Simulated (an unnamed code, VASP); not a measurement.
Two plane-wave programs on MoS2

```
Mo S
1.0
     3.23568    0.00000    0.00000
    -1.61784    2.63894    0.00000
     0.00000    0.00000   12.57882
Mo S
2 4
Direct
  0.33333 0.66667 0.25000
  0.66667 0.33333 0.75000
  0.33333 0.66667 0.62605
  0.66667 0.33333 0.12605
  0.33333 0.66667 0.87395
  0.66667 0.33333 0.37395
```

Change from the starting cell: strain +0.0300 x Voigt [1, -1, 0, 0, 0, 0], atoms carried along.

Alike in both runs: task single point; functional PBEsol; k mesh 12 × 12 × 2; occupations gaussian, width 0.05 eV; no spin polarisation.

|  | VASP | unnamed code |
| --- | --- | --- |
| version | VASP 6.6.1 | unnamed code |
| potentials or method | VASP PAW PBE potentials, release 64 (Mo_sv, S) | scalar-relativistic, plane waves, PAW |
| plane-wave cutoff (eV) | 520 | 420 |
| valence electrons in the cell | 52 | 52 |

|  | VASP | unnamed code | unnamed code less VASP |
| --- | --- | --- | --- |
| gap on the k mesh at the Fermi level (eV) | 1.02 | 1.00 | -0.015 |
| least direct gap on the mesh (eV) | 1.74 | 1.73 | -0.005 |
| pressure (GPa) | 0.4 | 0.4 | +0.03 |
| traceless stress, the component that is largest in VASP (GPa) | 5.55 | 5.53 | -0.021 |
| rms of the force components (eV/Å) | 0.190 | 0.190 | +0.0006 |

VASP's potentials were made for PBE, not for PBEsol. Atom by atom the forces differ by 0.001 eV/Å (rms over components). With one functional, cell and mesh, what is left measures potentials, basis and numerics.

How long it took:

- unnamed code: 13 s of wall time on 1 thread of an Intel Xeon Platinum 8488C (Sapphire Rapids), started by `dft run input.yaml --threads 1 --pin off --max-ram 2560MiB --backend cpu --events-out ev --progress --plain --runs-dir out`.

Each run was timed once on a host shared with other jobs, which can slow it. A run may also have computed things that aren't shown. The unnamed code was a development build.
